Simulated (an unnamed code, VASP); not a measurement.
## Nb in VASP and in the unnamed code

```
Nb
1.0
    -1.66395    1.66395    1.66395
     1.66395   -1.66395    1.66395
     1.66395    1.66395   -1.66395
Nb
1
Direct
  0.00000 0.00000 0.00000
```

Alike in both runs: task relaxation of cell and atoms; functional revPBE; k mesh 11 × 11 × 11; occupations fermi-dirac, width 0.05 eV; no spin polarisation.

|  | VASP | unnamed code |
| --- | --- | --- |
| version | VASP 6.6.1 | unnamed code |
| potentials or method | VASP PAW PBE potentials, release 64 (Nb_sv), cutoff 500 eV | all-electron LAPW, scalar-relativistic |

The unnamed code gave:

* relaxed volume (Å³/atom): 18.43
* relaxed length of the cell vector where the two differ most in proportion (Å): 2.882

Problem. Estimate VASP's values.

Solution. Relaxed volume (Å³/atom): 18.39; relaxed length of the cell vector where the two differ most in proportion (Å): 2.880.

VASP's potentials were made for PBE, not for revPBE. The unnamed code ran all-electron here, and VASP with PAW potentials.

Time and hardware:

- unnamed code: 5.7 s of wall time on 1 thread of an Arm Neoverse V1, started by `dft run input.yaml --threads 1 --pin off --max-ram 3072MiB --backend cpu --events-out ev --progress --plain --runs-dir out`.

Each time is that of a single run on a host shared with other jobs, which can slow it. The unnamed code's time covers its whole relaxation, of 2 steps. The unnamed code was a development build. These times show the scale of the cost.
